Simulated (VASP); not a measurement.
A run of VASP 6.6.1 is set up as follows.

File INCAR:

```
ALGO = Normal
EDIFF = 1E-6
ENCUT = 620
GGA = PE
GGA_COMPAT = False
ISIF = 2
ISMEAR = 0
KPAR = 8
LASPH = True
LCHARG = False
LREAL = False
LWAVE = False
NBANDS = 66
NELM = 120
PREC = Accurate
SIGMA = 0.1
```

Contents of KPOINTS:

```
k-points
0
Gamma
  6 6 6
```

The input POSCAR:

```
Ge
1.0
    1.7405923900      1.0049314900     12.4737233900
   -1.7405923900      1.0049314900     12.4737233900
    0.0000000000     -2.0098629700     12.4737233900
Ge
8
Direct
    0.0000000000      0.0000000000      0.0000000000
    0.5000000000      0.5000000000      0.5000000000
    0.9143689900      0.9143689900      0.9143689900
    0.0856310100      0.0856310100      0.0856310100
    0.7925329800      0.7925329800      0.7925329800
    0.2074670200      0.2074670200      0.2074670200
    0.6241740000      0.6241740000      0.6241740000
    0.3758260000      0.3758260000      0.3758260000
```

Potentials or basis: VASP PAW PBE potentials, release 64 (Ge_d).

The run is started by

```console
$ cat potpaw_PBE.64/Ge_d/POTCAR > POTCAR
$ mpirun -np 8 vasp_std > vasp.out
```

(1) What does it give for the band gap on the k mesh?

(2) Predict the pressure.

(3) What does it give for the largest force?

## Answers

(1) zero (bands 56 and 57 overlap by 3.65 eV).

(2) 21.7 GPa.

(3) 0.531 eV/Å.

Caveat: the cell stands under pressure.

Cost: the PBE single point behind this (8 atoms in its input) took 25 min (wall time) on 8 MPI ranks of AMD EPYC 7R13 (Zen 3). The host was shared, so the time is rough.
